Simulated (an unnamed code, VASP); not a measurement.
**SiNi3: VASP and the unnamed code over several settings**

```
Ni Si
1.0
     3.54200    0.00000    0.00000
     0.00000    3.54200    0.00000
     0.00000    0.00000    3.54200
Ni Si
3 1
Cartesian
  1.7710 1.7710 0.0000
  1.7710 0.0000 1.7710
  0.0000 1.7710 1.7710
  0.0000 0.0000 0.0000
```

Single points on this cell with VASP 6.6.1 and the unnamed code. Each row is one pair of runs. Alike in all rows: spin: collinear, typed start; VASP's potentials, cutoff: VASP PAW PBE potentials, release 64 (Ni_sv_GW, Si), 690 eV; the unnamed code's potentials, cutoff: unnamed-code PAW, 420 eV.

| level | k mesh | smearing | gap on the k mesh at the Fermi level (eV), VASP | gap on the k mesh at the Fermi level (eV), the unnamed code | pressure (GPa), VASP | pressure (GPa), the unnamed code | net moment per atom (μB), VASP | net moment per atom (μB), the unnamed code |
| --- | --- | --- | --- | --- | --- | --- | --- | --- |
| PBE | 8 × 8 × 8 | gaussian, width 0.026 eV | none | none | -6.8 | -6.0 | 0.00 | 0.00 |
| PBEsol | 6 × 6 × 6 | fermi-dirac, width 0.05 eV | - | - | 16.5 | 17.2 | 1.50 | 1.50 |
| PBE | 8 × 8 × 8 | gaussian, width 0.017 eV | none | none | -6.9 | -6.0 | 0.00 | 0.00 |
| PBE | 8 × 8 × 8 | gaussian, width 0.016 eV | none | none | -6.9 | -6.0 | 0.00 | 0.00 |
| PBE | 6 × 6 × 6 | fermi-dirac, width 0.05 eV | - | - | 11.5 | 12.2 | 1.12 | 1.12 |
| PBE | 8 × 8 × 8 | gaussian, width 0.015 eV | none | none | -6.9 | -6.0 | 0.00 | 0.00 |
| PBE | 8 × 8 × 8 | gaussian, width 0.027 eV | none | ? | -6.7 | ? | 0.00 | ? |
| PBE | 8 × 8 × 8 | gaussian, width 0.014 eV | none | none | -6.9 | -6.0 | 0.00 | 0.00 |

Problem. Fill in what the unnamed code gave in row 7.

Solution. gap on the k mesh at the Fermi level (eV): none; pressure (GPa): -6.0; net moment per atom (μB): 0.00.

A gap of «none» marks a metal or a gap that the smearing closes.

Wall times: PBEsol single point in the unnamed code, 3.1 s on 2 threads; PBE single point in the unnamed code (7 runs), 2.9 to 7.2 s each on 1 to 2 threads. They ran on various AMD EPYC, Arm Neoverse and Intel Xeon processors. The hosts were shared, so the times are rough. The unnamed code was a development build.
